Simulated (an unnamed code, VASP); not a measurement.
**One calculation of Sr, two programs**

File POSCAR:

```
Sr
1.0
    4.3100002207      0.0000000000      0.0000000000
   -2.1550001104      3.7325696814      0.0000000000
    0.0000000000      0.0000000000      6.9795000000
Sr
2
Direct
    0.3333333333      0.6666666667      0.2500000000
    0.6666666667      0.3333333333      0.7500000000
```

INCAR.step1

```
SYSTEM = Sr
ALGO = Normal
EDIFF = 1E-4
ENCUT = 520
GGA = PE
ISMEAR = 0
LASPH = .TRUE.
LCHARG = .FALSE.
LREAL = .FALSE.
LWAVE = .TRUE.
NBANDS = 17
NELM = 60
PREC = Accurate
SIGMA = 0.15
```

Contents of INCAR.step2:

```
SYSTEM = Sr
ALGO = Normal
EDIFF = 1E-6
ENCUT = 520
ISIF = 2
ISMEAR = 0
ISTART = 1
LASPH = .TRUE.
LCHARG = .FALSE.
LMIXTAU = .TRUE.
LREAL = .FALSE.
LWAVE = .FALSE.
METAGGA = R2SCAN
NBANDS = 17
NELM = 60
PREC = Accurate
SIGMA = 0.15
```

The input KPOINTS:

```
k-points
0
G
  12 12 8
  0 0 0
```

Input for the unnamed code:

```yaml
crystal:
  lattice:
    - [4.3100002207, 0.0, 0.0]
    - [-2.1550001104, 3.7325696814, 0.0]
    - [0.0, 0.0, 6.9795]
  atoms:
    - { symbol: Sr, position: [0.3333333333, 0.6666666667, 0.25] }
    - { symbol: Sr, position: [0.6666666667, 0.3333333333, 0.75] }
basis:
  ecutwfc: 500
kpoints:
  mp_grid: { grid: [12, 12, 8] }
hamiltonian:
  xc: r2scan
scf:
  occupations: { method: gaussian, width: 0.15 }
output:
  forces: true
  stress: true
  eigenvalues: true
```

Change from the starting cell: strain -0.0100 x Voigt [0, 0, 1, 0, 0, 0], atoms carried along.

Alike in both runs: task single point; functional r2SCAN; k mesh 12 × 12 × 8; occupations gaussian, width 0.15 eV; no spin polarisation.

|  | VASP | unnamed code |
| --- | --- | --- |
| version | VASP 6.6.1 | unnamed code |
| potentials or method | VASP PAW PBE potentials, release 64 (Sr_sv) | scalar-relativistic, plane waves, PAW |
| plane-wave cutoff (eV) | 520 | 500 |
| valence electrons in the cell | 20 | 20 |

|  | VASP | unnamed code | unnamed code less VASP |
| --- | --- | --- | --- |
| gap on the k mesh at the Fermi level (eV) | none | none | - |
| pressure (GPa) | 0.2 | 0.2 | -0.01 |
| traceless stress, the component that is largest in VASP (GPa) | 0.28 | 0.28 | -0.003 |

VASP's potentials were made for PBE, not for r2SCAN. A gap of «none» marks a metal or a gap that the smearing closes.

How long it took:

|  | unnamed code | VASP |
| --- | --- | --- |
| wall time | 23 s | not given |
| run on | 1 thread | 1 core |
| processor | Arm Neoverse V1 | Intel Xeon Platinum 8488C (Sapphire Rapids) |
| launch command | `dft run input.yaml --threads 1 --pin off --max-ram 2560MiB --backend cpu --events-out ev --progress --plain --runs-dir out` | `mpirun -np 1 vasp_std > vasp.out` |

Each time is that of a single run on a shared host, so it is rough. A time includes anything else that the run computed. The unnamed code was a development build.
